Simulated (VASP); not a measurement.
Runs of VASP 6.6.1 on Pd. The structure is that of space group Im-3m (No. 229), or close to it. The cells are those of the table. This isn't the form of Pd at room conditions, which is fcc.

```tsv
cell	gap on the mesh (eV)	pressure (GPa)
a = 2.824 Å, angles 109.5°, 1 atom	none	-13.6
a = 2.645 Å, angles 109.5°, 1 atom	none	16.4
a = 2.790 Å, angles 109.5°, 1 atom	none	(a)
a = 2.755 Å, angles 109.5°, 1 atom	none	-6.0
```

Alike in all rows: task single point; level PBE; potentials or basis VASP PAW PBE potentials, release 64 (Pd); no spin polarisation; k mesh 23 × 23 × 23; cutoff (eV) 500; smearing fermi-dirac 0.1 eV.

**Question.** Estimate the missing entries.

**Answer.** (a) -10.3.

Caveats: the cell stands under tension (at least some runs); the cell stands under pressure (at least some runs).

A k mesh can miss the band edges, and the runs leave out spin-orbit coupling on Pd.

A gap of «none» marks levels without a gap at the run's occupations.

Timing: 4 timed runs behind this (PBE single point) took 28 to 61 s of wall time each, on one MPI rank of Intel Xeon (Emerald Rapids) or Intel Xeon 8481C. Launch command: `mpirun -np 1 vasp_std > vasp.out`. The hosts were shared with other jobs, which can slow a run.
